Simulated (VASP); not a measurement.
# V2SiN2 in VASP: further runs

The runs below take V2SiN2 through single point, with PBE.

Program: VASP 6.6.1. These are calculated values, not measurements. Logs are shortened: lines on timing, memory, paths and dates and some standing lists are left out, and cuts for length are marked.

### Step 1. The cell of the first run

The structure is hexagonal, space group P-6m2 (No. 187). The conventional cell has a = 4.118 Å, b = 4.118 Å, c = 3.839 Å, α = 90.00°, β = 90.00°, γ = 120.00°. Within 2.5 Å of V (site symmetry -6m2) lie 5 N at 1.92 to 2.38 Å. Within 2.5 Å of V (site symmetry -6m2) lie 5 N at 1.92 to 2.38 Å and 3 Si at 2.38 Å. Within 3.1 Å of Si (site symmetry -6m2) lie 9 V at 2.38 to 3.06 Å and 9 N at 2.38 to 3.06 Å. N (site symmetry -6m2) has 5 V at 1.92 to 2.38 Å and 3 Si at 2.38 Å within 2.5 Å. Within 2.5 Å of N (site symmetry -6m2) lie 5 V at 1.92 to 2.38 Å.

The cell was generated, and may not be a known phase.

### Step 2. Single point, PBE

Contents of INCAR:

```
SYSTEM = V2SiN2
  PREC = Accurate
  ENCUT = 520
  EDIFF = 1E-7
  ISMEAR = 0
  SIGMA = 0.1
  LREAL = .FALSE.
  LASPH = .TRUE.
  NELM = 60
  ALGO = Normal
  ISIF = 2
  LWAVE = .FALSE.
  LCHARG = .FALSE.
  GGA = PE
  NBANDS = 28
```

Contents of KPOINTS:

```
regular mesh
0
G
  12 12 10
  0 0 0
```

Contents of POSCAR:

```
V2SiN2
1.0
    4.1177075691      0.0000000000      0.0000000000
   -2.0588537846      3.5660393602      0.0000000000
    0.0000000000      0.0000000000      3.8393571542
V Si N
2 1 2
Direct
    0.3333333333      0.6666666667      0.0000000000
    0.6666666667      0.3333333333      0.5000000000
    0.0000000000      0.0000000000      0.5000000000
    0.3333333333      0.6666666667      0.5000000000
    0.6666666667      0.3333333333      0.0000000000
```

Potentials or basis: VASP PAW PBE potentials, release 64 (V_sv, Si, N).

Launch:

```
$ cat potpaw_PBE.64/V_sv/POTCAR potpaw_PBE.64/Si/POTCAR potpaw_PBE.64/N/POTCAR > POTCAR
$ mpirun -np 1 vasp_std > vasp.out
```

OUTCAR:

```text
SYSTEM = V2SiN2
   PREC = Accurate
   ENCUT = 520
   EDIFF = 1E-7
   ISMEAR = 0
   LREAL = .FALSE.
   LASPH = .TRUE.
   NELM = 60
   ISIF = 2
   GGA = PE

 ion  position               nearest neighbor table
   1  0.333  0.667  0.000-   4 1.92   4 1.92
   2  0.667  0.333  0.500-   5 1.92   5 1.92   3 2.38   3 2.38   3 2.38
   3  0.000  0.000  0.500-   2 2.38   4 2.38   2 2.38   4 2.38   2 2.38   4 2.38
   4  0.333  0.667  0.500-   1 1.92   1 1.92   3 2.38   3 2.38   3 2.38
   5  0.667  0.333  0.000-   2 1.92   2 1.92

  LATTYP: Found a hexagonal cell.
 ALAT       =     4.1177075691
 C/A-ratio  =     0.9324016069

  Lattice vectors:

 A1 = (   4.1177075691,   0.0000000000,   0.0000000000)
 A2 = (  -2.0588537846,   3.5660393602,   0.0000000000)
 A3 = (   0.0000000000,   0.0000000000,   3.8393571542)

Analysis of symmetry for initial positions (statically):
=====================================================================
 Subroutine PRICEL returns:
 Original cell was already a primitive cell.

 Routine SETGRP: Setting up the symmetry group for a
 hexagonal supercell.

 Subroutine GETGRP returns: Found 12 space group operations
 (whereof 12 operations were pure point group operations)
 out of a pool of 24 trial point group operations.

The static configuration has the point symmetry D_3h.

Analysis of symmetry for dynamics (positions and initial velocities):
=====================================================================
 Subroutine PRICEL returns:
 Original cell was already a primitive cell.

 Routine SETGRP: Setting up the symmetry group for a
 hexagonal supercell.

 Subroutine GETGRP returns: Found 12 space group operations
 (whereof 12 operations were pure point group operations)
 out of a pool of 24 trial point group operations.

The dynamic configuration has the point symmetry D_3h.

 Subroutine INISYM returns: Found 12 space group operations
 (whereof 12 operations are pure point group operations),
 and found     1 'primitive' translations

----------------------------------------------------------------------------------------

                                     Primitive cell

  volume of cell :      56.3768

[... 90 lines left out ...]
   LSORBIT =      F    spin-orbit coupling
   LASPH  =      T    aspherical Exc in radial PAW
   ENCUT  =  520.0 eV  38.22 Ry    6.18 a.u.   7.66  7.66  7.14*2*pi/ulx,y,z
   NELM   =     60;   NELMIN=  2; NELMDL= -5     # of ELM steps
   EDIFF  = 0.1E-06   stopping-criterion for ELM
   LREAL  =      F    real-space projection
   EDIFFG = 0.1E-05   stopping-criterion for IOM
   NSW    =      0    number of steps for IOM
   IBRION =     -1    ionic relax: 0-MD 1-quasi-New 2-CG
   NFREE  =      0    steps in history (QN), initial steepest desc. (CG)
   ISIF   =      2    stress and relaxation
   ISYM   =      2    0-nonsym 1-usesym 2-fastsym
   POTIM  = 0.5000    time-step for ionic-motion
   TEBEG  =    0.0;   TEEND  =   0.0 temperature during run
   PSTRESS=    0.0 pullay stress
   NELECT =      40.0000    total number of electrons
   NUPDOWN=      -1.0000    fix difference up-down
   EMIN   =  10.00;   EMAX   =-10.00  energy-range for DOS
   EFERMI =   0.00;   METHOD = LEGACY
   ISMEAR =     0;   SIGMA  =   0.10  broadening in eV -4-tet -1-fermi 0-gaus
   EFERMI_NEDOS =   21; number of points for ismear=-14 and -15
   IALGO  =     38    algorithm
   IMIX   =      4    mixing-type and parameters
     AMIX     =   0.40;   BMIX     =  1.00
     AMIX_MAG =   1.60;   BMIX_MAG =  1.00
  volume/ion in A,a.u.               =      11.28        76.09
  Fermi-wavevector in a.u.,A,eV,Ry     =   1.460141  2.759266 29.007779  2.132012
  Thomas-Fermi vector in A             =   2.576625
   LORBIT       =      0    0 simple, 1 ext, 2 COOP (PROOUT), +10 PAW based schemes
   GGA     = PE    functional components
   LHFCALC =     F    Hartree Fock is set to
   AEXX    =    0.0000 exact exchange contribution
   IVDW    =     0    specifies the selected vdW correction
   LEPSILON=     F    determine dielectric tensor
   LRPA    =     F    only Hartree local field effects (RPA)
 non-spin polarized calculation
 Gauss-broadening in eV      SIGMA  =   0.10
  energy-cutoff  :      520.00
  volume of cell :       56.38
 maximum number of plane-waves:      1538
 NGX is ok and might be reduce to    32
   NGX = 15   NGY = 15   NGZ = 15

 number of electron      40.0000008 magnetization

 Free energy of the ion-electron system (eV)
  ---------------------------------------------------
  ext. energy  EPLUGINS =         0.00000000
  ---------------------------------------------------
  free energy    TOTEN  =       -39.64405188 eV

  energy without entropy =      -39.62426542  energy(sigma->0) =      -39.63415865

 E-fermi :   9.1590     XC(G=0): -12.1374

 val. band max:        9.1587896954   @ k =   0.4167   0.1667   0.3000
 cond. band min:       9.1634659814   @ k =   0.4167  -0.0000   0.4000
 fundamental gap:      0.0046762860
 Fermi energy:         9.1589732680

 k-point     1 :       0.0000    0.0000    0.0000
  band No.  band energies     occupation
      1     -56.0439      2.00000
      2     -55.2394      2.00000
      3     -29.9364      2.00000
      4     -29.8725      2.00000
      5     -29.8725      2.00000
      6     -29.4351      2.00000
[... 733 lines left out ...]
     27      11.7210      0.00000
     28      12.5020      0.00000

 [... further k-points ...]

------------------------ aborting loop because EDIFF is reached ----------------------------------------

  FORCE on cell =-STRESS in cart. coord.  units (eV):
  Direction    XX          YY          ZZ          XY          YZ          ZX
  --------------------------------------------------------------------------------------
  -------------------------------------------------------------------------------------
  Total        0.0234036      0.0234036      0.2462773     -0.0000000      0.0000000      0.0000000
  in kB        0.6651097      0.6651097      6.9989799     -0.0000000      0.0000000      0.0000000
  external PRESSURE =       2.7763998 kB  Pullay stress =       0.0000000 kB

 VOLUME and BASIS-vectors are now :
 -----------------------------------------------------------------------------
  energy-cutoff  :      520.00
  volume of cell :       56.38
      direct lattice vectors                 reciprocal lattice vectors
     4.117707569  0.000000000  0.000000000     0.242853574  0.140211576  0.000000000
    -2.058853785  3.566039360  0.000000000     0.000000000  0.280423153  0.000000000
     0.000000000  0.000000000  3.839357154     0.000000000  0.000000000  0.260460270

 POSITION                                       TOTAL-FORCE (eV/Angst)
 -----------------------------------------------------------------------------------
     -0.00000      2.37736      0.00000         0.000000     -0.000000      0.000000
      2.05885      1.18868      1.91968         0.000000      0.000000      0.000000
      0.00000      0.00000      1.91968         0.000000     -0.000000      0.000000
     -0.00000      2.37736      1.91968         0.000000     -0.000000      0.000000
      2.05885      1.18868      0.00000        -0.000000     -0.000000      0.000000
 -----------------------------------------------------------------------------------
    total drift:                                0.000000     -0.000000     -0.000000

  FREE ENERGIE OF THE ION-ELECTRON SYSTEM (eV)
  ---------------------------------------------------
  free  energy   TOTEN  =       -39.6440518800 eV

  energy  without entropy=      -39.6242654228  energy(sigma->0) =      -39.63415865
```

OSZICAR:

```text
N       E                     dE             d eps       ncg     rms          rms(c)
DAV:   1     0.481981422700E+03    0.48198E+03   -0.23162E+04  6496   0.152E+03
DAV:   2    -0.979674330512E+01   -0.49178E+03   -0.47722E+03  6548   0.478E+02
DAV:   3    -0.509418819176E+02   -0.41145E+02   -0.39846E+02  8312   0.130E+02
DAV:   4    -0.521352948983E+02   -0.11934E+01   -0.11867E+01  7568   0.215E+01
[... 10 lines left out ...]
DAV:  15    -0.396440521723E+02    0.27540E-04   -0.21967E-04  7676   0.845E-02    0.144E-02
DAV:  16    -0.396440525967E+02   -0.42443E-06   -0.17518E-05  7868   0.236E-02    0.582E-03
DAV:  17    -0.396440520429E+02    0.55375E-06   -0.21743E-06  7516   0.996E-03    0.155E-03
DAV:  18    -0.396440519192E+02    0.12375E-06   -0.29181E-07  4668   0.364E-03    0.930E-04
DAV:  19    -0.396440518800E+02    0.39156E-07   -0.35038E-08  3404   0.129E-03
   1 F= -.39644052E+02 E0= -.39634159E+02  d E =-.197865E-01
```

It took 5.3 min on 1 thread of Intel Xeon 8259CL, shared host; peak memory 0.29 GiB.

What came out:

```yaml
Free_energy: -39.6441 eV
Pressure: 0.3 GPa
Band_gap_on_the_k_mesh: zero (bands 20 and 21 overlap by 1.20 eV)
```

Caveat: the run has no spin polarisation.

### Step 3. Single point, PBE, collinear spin, antiferromagnetic start

This run uses another cell than the first one, of 11.21 Å³/atom.

Contents of INCAR:

```
SYSTEM = V2SiN2
PREC = Accurate
ENCUT = 520
EDIFF = 1E-6
ISMEAR = 0
SIGMA = 0.1
LREAL = .False.
LASPH = .True.
NELM = 150
ALGO = Normal
ISIF = 2
LWAVE = .False.
LCHARG = .False.
ISPIN = 2
MAGMOM = 2 -2 0 0 0
LORBIT = 11
LMAXMIX = 4
GGA = PE
NBANDS = 32
```

Contents of KPOINTS:

```
Automatic mesh
0
Gamma
  6 6 6
  0 0 0
```

Contents of POSCAR:

```
V2SiN2
1.0
    4.1004629595     -0.0000000029      0.0000000000
   -2.0502314772      3.5511050917      0.0000000000
    0.0000000000      0.0000000000      3.8508857201
V Si N
2 1 2
Direct
    0.3333333333      0.6666666667      0.3002568541
    0.6666666667      0.3333333333      0.7998090969
    0.0000000000      0.0000000000     -0.2002021023
    0.3333333333      0.6666666667      0.8002052568
    0.6666666667      0.3333333333      0.2999308945
```

Potentials or basis: VASP PAW PBE potentials, release 64 (V_sv, Si, N).

Launch:

```
$ cat potpaw_PBE.64/V_sv/POTCAR potpaw_PBE.64/Si/POTCAR potpaw_PBE.64/N/POTCAR > POTCAR
$ mpirun -np 1 vasp_std > vasp.out
```

Run time: 4.3 min. Hardware: 1 thread of Intel Xeon 8259CL, shared host; peak memory 0.25 GiB.

Results (log left out):

```
Free energy                                           : -39.6486 eV
Pressure                                              : 0.3 GPa
Band gap on the k mesh                                : zero (filled and empty bands overlap)
Net moment                                            : 0.00 μB per cell
Valence electrons inside the program's atomic spheres : V 11.44, 11.81; Si 1.67; N 3.66, 3.64
```

Stress tensor (GPa, compression positive):
```
0.03 0.00 0.00
0.00 0.03 0.00
0.00 0.00 0.86
```

Levels at points of the mesh, in eV from the Fermi level:
Spin up:
| k point | band 18 | band 19 | band 20 | band 21 | band 22 | band 23 |
| --- | --- | --- | --- | --- | --- | --- |
| (0.00, 0.00, 0.00) | -1.13 | -1.13 | 0.42 | 0.42 | 0.69 | 0.69 |
| (0.50, 0.00, 0.00) | -1.69 | -1.32 | -0.92 | 0.12 | 0.70 | 0.76 |
| (0.00, 0.00, 0.50) | -1.96 | -0.48 | -0.48 | 0.71 | 0.71 | 1.80 |
| (0.50, 0.00, 0.50) | -1.33 | -0.99 | -0.07 | 0.57 | 1.44 | 1.46 |
Spin down:
| k point | band 17 | band 18 | band 19 | band 20 | band 21 | band 22 | band 23 | band 24 |
| --- | --- | --- | --- | --- | --- | --- | --- | --- |
| (0.00, 0.00, 0.00) | -1.79 | -1.13 | -1.13 | 0.42 | 0.42 | 0.69 | 0.69 | 1.48 |
| (0.50, 0.00, 0.00) | -2.67 | -1.68 | -1.32 | -0.92 | 0.12 | 0.70 | 0.76 | 0.84 |
| (0.00, 0.00, 0.50) | -4.92 | -1.96 | -0.48 | -0.48 | 0.71 | 0.71 | 1.80 | 1.80 |
| (0.50, 0.00, 0.50) | -3.34 | -1.33 | -0.99 | -0.07 | 0.57 | 1.44 | 1.46 | 1.56 |

Caveat: the moments typed at the start vanished in this run.

The gap in the log of VASP goes by the Fermi energy; the results here count the filled bands.